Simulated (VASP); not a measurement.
# Ta (R-3m) in VASP: notebook

The runs below take Ta through single point, with r2SCAN.

All numbers are computed with VASP 6.6.1; they aren't measurements. Logs are shortened: lines on timing, memory, paths and dates and some standing lists are left out, and cuts for length are marked.

**1. The cell of the first run**

It takes space group R-3m (No. 166, trigonal). The conventional cell has a = 5.884 Å, b = 5.884 Å, c = 1.802 Å, α = 90.00°, β = 90.00°, γ = 120.00°. Ta (site symmetry -3m) has 2 Ta at 1.80 Å within 2.4 Å.

**2. Single point, r2SCAN**

Contents of POSCAR:

```
Ta
1.0
   -2.4272295031      1.7337353594      1.7337353594
    1.7337353594     -2.4272295031      1.7337353594
    1.7337353594      1.7337353594     -2.4272295031
Ta
1
Direct
    0.0000000000      0.0000000000      0.0000000000
```

Contents of INCAR.step1:

```
SYSTEM = Ta
PREC     = Accurate       ! precision mode
ENCUT    = 520            ! plane-wave cutoff, eV
ISMEAR   = 0              ! smearing method
SIGMA    = 0.15           ! smearing width, eV
LREAL    = .False.        ! projectors in reciprocal space
LASPH    = .True.         ! aspherical terms in the spheres
NELM     = 60             ! most SCF steps
NBANDS   = 12             ! bands
GGA      = PE             ! functional
ALGO     = Normal         ! electronic algorithm
EDIFF    = 1E-4           ! SCF threshold, eV
LWAVE    = .True.         ! write WAVECAR
LCHARG   = .False.        ! write CHGCAR
```

Contents of INCAR.step2:

```
SYSTEM = Ta
PREC     = Accurate       ! precision mode
ENCUT    = 520            ! plane-wave cutoff, eV
EDIFF    = 1E-6           ! SCF threshold, eV
ISMEAR   = 0              ! smearing method
SIGMA    = 0.15           ! smearing width, eV
LREAL    = .False.        ! projectors in reciprocal space
LASPH    = .True.         ! aspherical terms in the spheres
NELM     = 60             ! most SCF steps
ALGO     = Normal         ! electronic algorithm
ISIF     = 2              ! what is computed and relaxed
LWAVE    = .False.        ! write WAVECAR
LCHARG   = .True.         ! write CHGCAR
METAGGA  = R2SCAN         ! meta-GGA
LMIXTAU  = .True.       
LELF     = .True.         ! ELF
LVHAR    = .True.       
NBANDS   = 12             ! bands
ISTART   = 1
```

Contents of KPOINTS:

```
Automatic mesh
0
Gamma
  22 22 22
  0 0 0
```

Potentials or basis: VASP PAW PBE potentials, release 64 (Ta_pv).

Run with:

```bash
$ cat potpaw_PBE.64/Ta_pv/POTCAR > POTCAR
$ cp INCAR.step1 INCAR
$ mpirun -np 1 vasp_std > vasp.out
$ cp INCAR.step2 INCAR
$ mpirun -np 1 vasp_std > vasp.out
```

OUTCAR:

```text
SYSTEM = Ta
   PREC = Accurate
   ENCUT = 520
   EDIFF = 1E-6
   ISMEAR = 0
   LREAL = .False.
   LASPH = .True.
   NELM = 60
   ISIF = 2
   METAGGA = R2SCAN
   ISTART = 1

 ion  position               nearest neighbor table
   1  0.000  0.000  0.000-

  LATTYP: Found a trigonal (rhomboedric) cell.
 ALAT       =     3.4500898037
 COS(alpha) =    -0.4545454545

  Lattice vectors:

 A1 = (  -2.4272295031,   1.7337353594,   1.7337353594)
 A2 = (   1.7337353594,  -2.4272295031,   1.7337353594)
 A3 = (   1.7337353594,   1.7337353594,  -2.4272295031)

Analysis of symmetry for initial positions (statically):
=====================================================================
 Subroutine PRICEL returns:
 Original cell was already a primitive cell.

 Routine SETGRP: Setting up the symmetry group for a
 trigonal (rhombohedral) supercell.

 Subroutine GETGRP returns: Found 12 space group operations
 (whereof 12 operations were pure point group operations)
 out of a pool of 12 trial point group operations.

The static configuration has the point symmetry D_3d.

Analysis of symmetry for dynamics (positions and initial velocities):
=====================================================================
 Subroutine PRICEL returns:
 Original cell was already a primitive cell.

 Routine SETGRP: Setting up the symmetry group for a
 trigonal (rhombohedral) supercell.

 Subroutine GETGRP returns: Found 12 space group operations
 (whereof 12 operations were pure point group operations)
 out of a pool of 12 trial point group operations.

The dynamic configuration has the point symmetry D_3d.

 Subroutine INISYM returns: Found 12 space group operations
 (whereof 12 operations are pure point group operations),
 and found     1 'primitive' translations

----------------------------------------------------------------------------------------

                                     Primitive cell

  volume of cell :      18.0104

  direct lattice vectors                    reciprocal lattice vectors
    -2.427229503  1.733735359  1.733735359     0.160219249  0.400548123  0.400548123
     1.733735359 -2.427229503  1.733735359     0.400548123  0.160219249  0.400548123
     1.733735359  1.733735359 -2.427229503     0.400548123  0.400548123  0.160219249

  length of vectors
     3.450089804  3.450089804  3.450089804     0.588683112  0.588683112  0.588683112

  position of ions in fractional coordinates (direct lattice)
     0.000000000  0.000000000  0.000000000

  ion indices of the primitive-cell ions
   primitive index   ion index
                 1           1

[... 83 lines left out ...]
   NUPDOWN=      -1.0000    fix difference up-down
   EMIN   =  10.00;   EMAX   =-10.00  energy-range for DOS
   EFERMI =   0.00;   METHOD = LEGACY
   ISMEAR =     0;   SIGMA  =   0.15  broadening in eV -4-tet -1-fermi 0-gaus
   EFERMI_NEDOS =   21; number of points for ismear=-14 and -15
   IALGO  =     38    algorithm
   IMIX   =      4    mixing-type and parameters
     AMIX     =   0.40;   BMIX     =  1.00
     AMIX_MAG =   1.60;   BMIX_MAG =  1.00
  volume/ion in A,a.u.               =      18.01       121.54
  Fermi-wavevector in a.u.,A,eV,Ry     =   1.388988  2.624806 26.249534  1.929286
  Thomas-Fermi vector in A             =   2.513061
   LORBIT       =      0    0 simple, 1 ext, 2 COOP (PROOUT), +10 PAW based schemes
   METAGGA = R2SCAN    functional components
   LHFCALC =     F    Hartree Fock is set to
   AEXX    =    0.0000 exact exchange contribution
   IVDW    =     0    specifies the selected vdW correction
   LEPSILON=     F    determine dielectric tensor
   LRPA    =     F    only Hartree local field effects (RPA)
 non-spin polarized calculation
 Gauss-broadening in eV      SIGMA  =   0.15
  energy-cutoff  :      520.00
  volume of cell :       18.01
 maximum number of plane-waves:       503
 NGX is ok and might be reduce to    28

 number of electron      11.0000001 magnetization

 Free energy of the ion-electron system (eV)
  ---------------------------------------------------
  ext. energy  EPLUGINS =         0.00000000
  ---------------------------------------------------
  free energy    TOTEN  =       -39.67508486 eV

  energy without entropy =      -39.67009884  energy(sigma->0) =      -39.67259185

 E-fermi :   5.4684     XC(G=0): -13.1550

 val. band max:        5.4672189054   @ k =  -0.1818  -0.2273   0.1364
 cond. band min:       5.4730544985   @ k =  -0.0909  -0.1818   0.0455
 fundamental gap:      0.0058355931
 Fermi energy:         5.4683976970

 k-point     1 :       0.0000    0.0000    0.0000
  band No.  band energies     occupation
      1     -31.8448      2.00000
      2     -31.8448      2.00000
      3     -21.7343      2.00000
      4      -3.2674      2.00000
      5       1.7490      2.00000
      6       2.9719      2.00000
      7       2.9719      2.00000
      8      14.1996      0.00000
      9      19.9931      0.00000
     10      21.7562      0.00000
     11      21.7562      0.00000
     12      22.6362      0.00000
[... 331 lines left out ...]
 k-point    24 :      -0.4545    0.0455    0.0000
  band No.  band energies     occupation
      1     -39.2577      2.00000
      2     -28.6880      2.00000
      3     -28.6237      2.00000
      4      -0.9102      2.00000
      5      -0.2090      2.00000
      6       7.5595      0.00000
      7       8.7582      0.00000
      8      10.8333      0.00000
      9      16.2069      0.00000
     10      17.2190      0.00000
     11      19.8050      0.00000
     12      22.7668      0.00000

 [... further k-points ...]

------------------------ aborting loop because EDIFF is reached ----------------------------------------

  FORCE on cell =-STRESS in cart. coord.  units (eV):
  Direction    XX          YY          ZZ          XY          YZ          ZX
  --------------------------------------------------------------------------------------
  -------------------------------------------------------------------------------------
  Total       18.7468370     18.7468370     18.7468370     21.6715556     21.6715556     21.6715556
  in kB     1667.6942529   1667.6942529   1667.6942529   1927.8734195   1927.8734195   1927.8734195
  external PRESSURE =    1667.6942529 kB  Pullay stress =       0.0000000 kB

 VOLUME and BASIS-vectors are now :
 -----------------------------------------------------------------------------
  energy-cutoff  :      520.00
  volume of cell :       18.01
      direct lattice vectors                 reciprocal lattice vectors
    -2.427229503  1.733735359  1.733735359     0.160219249  0.400548123  0.400548123
     1.733735359 -2.427229503  1.733735359     0.400548123  0.160219249  0.400548123
     1.733735359  1.733735359 -2.427229503     0.400548123  0.400548123  0.160219249

 POSITION                                       TOTAL-FORCE (eV/Angst)
 -----------------------------------------------------------------------------------
      0.00000      0.00000      0.00000         0.000000     -0.000000      0.000000
 -----------------------------------------------------------------------------------
    total drift:                                0.000000     -0.000000      0.000000

  FREE ENERGIE OF THE ION-ELECTRON SYSTEM (eV)
  ---------------------------------------------------
  free  energy   TOTEN  =       -39.6750848589 eV

  energy  without entropy=      -39.6700988358  energy(sigma->0) =      -39.67259185
```

Wall time 18 min (1 thread of Intel Xeon Platinum 8259CL at 2.50GHz (Skylake/Cascade Lake), shared host); peak memory 0.35 GiB.

Results:

- Free energy: -39.6751 eV
- Pressure: 166.8 GPa
- Band gap on the k mesh: zero (an odd number of electrons rules out a gap without spin polarisation)

Stress tensor (GPa, compression positive):
```
166.77 192.79 192.79
192.79 166.77 192.79
192.79 192.79 166.77
```

Caveat: atoms lie so close that the PAW spheres overlap strongly, which falsifies energies and pressures; the cell stands under pressure; the PAW data sets were made with another functional, which shifts forces and pressure a little; spin-orbit coupling is left out, which moves the levels of the heavy elements.

**3. Single point, r2SCAN**

Contents of POSCAR:

```
Ta
1.0
   -2.0299059403      1.6720501819      1.6720501819
    1.6720501819     -2.0299059403      1.6720501819
    1.6720501819      1.6720501819     -2.0299059403
Ta
1
Direct
    0.0000000000      0.0000000000      0.0000000000
```

Contents of INCAR.step1:

```
SYSTEM = Ta
ALGO = Normal
EDIFF = 1E-4
ENCUT = 520
GGA = PE
ISMEAR = 0
LASPH = .TRUE.
LCHARG = .FALSE.
LREAL = .FALSE.
LWAVE = .TRUE.
NBANDS = 12
NELM = 60
PREC = Accurate
SIGMA = 0.15
```

Contents of INCAR.step2:

```
SYSTEM = Ta
ALGO = Normal
EDIFF = 1E-7
ENCUT = 520
ISIF = 2
ISMEAR = 0
ISTART = 1
LASPH = .TRUE.
LCHARG = .FALSE.
LMIXTAU = .TRUE.
LREAL = .FALSE.
LWAVE = .FALSE.
METAGGA = R2SCAN
NBANDS = 12
NELM = 60
PREC = Accurate
SIGMA = 0.15
```

Contents of KPOINTS:

```
k-points
0
G
  22 22 22
  0 0 0
```

Potentials or basis: VASP PAW PBE potentials, release 64 (Ta_pv).

Run with:

```bash
$ cat potpaw_PBE.64/Ta_pv/POTCAR > POTCAR
$ cp INCAR.step1 INCAR
$ mpirun -np 1 vasp_std > vasp.out
$ cp INCAR.step2 INCAR
$ mpirun -np 1 vasp_std > vasp.out
```

It took 7.7 min on 1 thread of Intel Xeon Platinum 8259CL at 2.50GHz (Skylake/Cascade Lake), shared host; peak memory 0.33 GiB.

It converged, with:

```yaml
Free_energy: -47.5873 eV
Pressure: 23.9 GPa
Band_gap_on_the_k_mesh: zero (an odd number of electrons rules out a gap without spin polarisation)
```

Stress tensor (GPa, compression positive):
```
23.86 39.39 39.39
39.39 23.86 39.39
39.39 39.39 23.86
```

Levels at points of the mesh, in eV from the Fermi level:
```csv
k point,band 4,band 5,band 6,band 7,band 8,band 9
"(0.00, 0.00, 0.00)",-8.47,-3.40,-0.07,-0.07,7.39,7.39
"(0.50, 0.00, 0.00)",-4.83,-2.29,2.78,2.86,3.47,6.71
"(0.50, 0.50, 0.00)",-5.21,-3.69,-0.47,5.01,7.53,8.15
"(0.50, 0.50, 0.50)",-4.73,-4.73,4.76,4.76,8.36,8.36
```

Caveat: the cell stands under pressure; the PAW data sets were made with another functional, which shifts forces and pressure a little; spin-orbit coupling is left out, which moves the levels of the heavy elements.

**4. Single point, r2SCAN**

Contents of POSCAR:

```
Ta
1.0
   -1.2713336026      1.6738407664      1.6738407664
    1.6738407664     -1.2713336026      1.6738407664
    1.6738407664      1.6738407664     -1.2713336026
Ta
1
Direct
    0.0000000000      0.0000000000      0.0000000000
```

Contents of INCAR.step1:

```
PREC = Accurate
ENCUT = 520
ISMEAR = 0
SIGMA = 0.15
LREAL = F
LASPH = T
NELM = 80
NBANDS = 12
GGA = PE
ALGO = Normal
EDIFF = 1E-4
LWAVE = T
LCHARG = F
```

Contents of INCAR.step2:

```
PREC = Accurate
ENCUT = 520
EDIFF = 1E-6
ISMEAR = 0
SIGMA = 0.15
LREAL = F
LASPH = T
NELM = 80
ALGO = Normal
ISIF = 2
LWAVE = F
LCHARG = F
METAGGA = R2SCAN
LMIXTAU = T
NBANDS = 12
ISTART = 1
```

Contents of KPOINTS:

```
Automatic mesh
0
Gamma
  22 22 22
```

Run with:

```bash
$ cat potpaw_PBE.64/Ta_pv/POTCAR > POTCAR
$ cp INCAR.step1 INCAR
$ mpirun -np 1 vasp_std > vasp.out
$ cp INCAR.step2 INCAR
$ mpirun -np 1 vasp_std > vasp.out
```

Run time: 7.4 min. Hardware: 1 thread of Intel Xeon Platinum 8259CL at 2.50GHz (Skylake/Cascade Lake), shared host; peak memory 0.31 GiB.

It converged, with:

```
Free energy            : -48.0717 eV
Pressure               : 11.0 GPa
Band gap on the k mesh : zero (an odd number of electrons rules out a gap without spin polarisation)
```

Stress tensor (GPa, compression positive):
```
 11.03 -13.84 -13.84
-13.84  11.03 -13.84
-13.84 -13.84  11.03
```

Levels at points of the mesh, in eV from the Fermi level:
```
           k point  band 2  band 3  band 4  band 5  band 6  band 7  band 8  band 9  band 10  band 11
(0.00, 0.00, 0.00)  -34.07  -34.07   -8.30   -2.07   -2.07    4.78    6.09    6.09    12.40    14.83
(0.50, 0.00, 0.00)  -34.27  -34.00   -4.57   -2.13    0.22    4.37    4.86    6.48    12.27    12.40
(0.50, 0.50, 0.00)  -35.25  -34.04   -4.66   -1.97    3.55    3.85    4.38    9.35     9.53    12.40
(0.50, 0.50, 0.50)  -35.48  -34.99   -3.86   -3.86    1.34    7.70    9.42    9.42    11.01    11.01
```

Caveat: the cell stands under pressure; the PAW data sets were made with another functional, which shifts forces and pressure a little; spin-orbit coupling is left out, which moves the levels of the heavy elements.

**5. Summary**

```csv
cell,gap on the mesh (eV),pressure (GPa)
"a = 3.450 Å, angles 117.0°, 1 atom",none,166.8
"a = 3.116 Å, angles 114.3°, 1 atom",none,23.9
"a = 2.687 Å, angles 101.6°, 1 atom",none,11.0
```

Alike in all rows: task single point; level r2SCAN; potentials or basis VASP PAW PBE potentials, release 64 (Ta_pv); no spin polarisation; k mesh 22 × 22 × 22; cutoff (eV) 520; smearing gaussian 0.15 eV.

Caveats: the cell stands under pressure; the PAW data sets were made with another functional, which shifts forces and pressure a little; spin-orbit coupling is left out, which moves the levels of the heavy elements; atoms lie so close that the PAW spheres overlap strongly, which falsifies energies and pressures (at least some runs).

Absolute energies hang on the potentials; compare differences alone.
